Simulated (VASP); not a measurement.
Input of a VASP 6.6.1 run:

File INCAR:

```
SYSTEM = RaSbPt
PREC = Accurate
ENCUT = 520
EDIFF = 1E-6
ISMEAR = 0
SIGMA = 0.05
LREAL = .False.
LASPH = .True.
NELM = 60
ALGO = Fast
ISIF = 2
LWAVE = .False.
LCHARG = .False.
GGA = PE
NBANDS = 20
```

File KPOINTS:

```
regular mesh
0
Gamma
  4 4 4
  0 0 0
```

The input POSCAR:

```
RaSbPt
1.0
    5.0490057930      0.0000000000      0.0000000000
   -2.5245028966      4.3725672806      0.0000000000
    0.0000000000      0.0000000000      5.5114731274
Ra Pt Sb
1 1 1
Direct
    0.0000000000      0.0000000000      0.0000000000
    0.3333333333      0.6666666667      0.5000000000
    0.6666666667      0.3333333333      0.5000000000
```

Potentials or basis: VASP PAW PBE potentials, release 64 (Ra_sv, Pt, Sb).

Run with:

```bash
$ cat potpaw_PBE.64/Ra_sv/POTCAR potpaw_PBE.64/Pt/POTCAR potpaw_PBE.64/Sb/POTCAR > POTCAR
$ mpirun -np 1 vasp_std > vasp.out
```

What does it give for the pressure?

-7.8 GPa.

Estimate the band gap on the k mesh.

zero (an odd number of electrons rules out a gap without spin polarisation).

Stress tensor (GPa, compression positive):
```
-9.29  0.00  0.00
 0.00 -9.29  0.00
 0.00  0.00 -4.94
```

Caveat: the cell stands under tension; spin-orbit coupling is left out, which moves the levels of the heavy elements.

Cost: the PBE single point behind this (3 atoms in its input) took 36 s on one MPI rank of Intel Xeon Platinum 8375C (Ice Lake). The host was shared, so the time is rough.
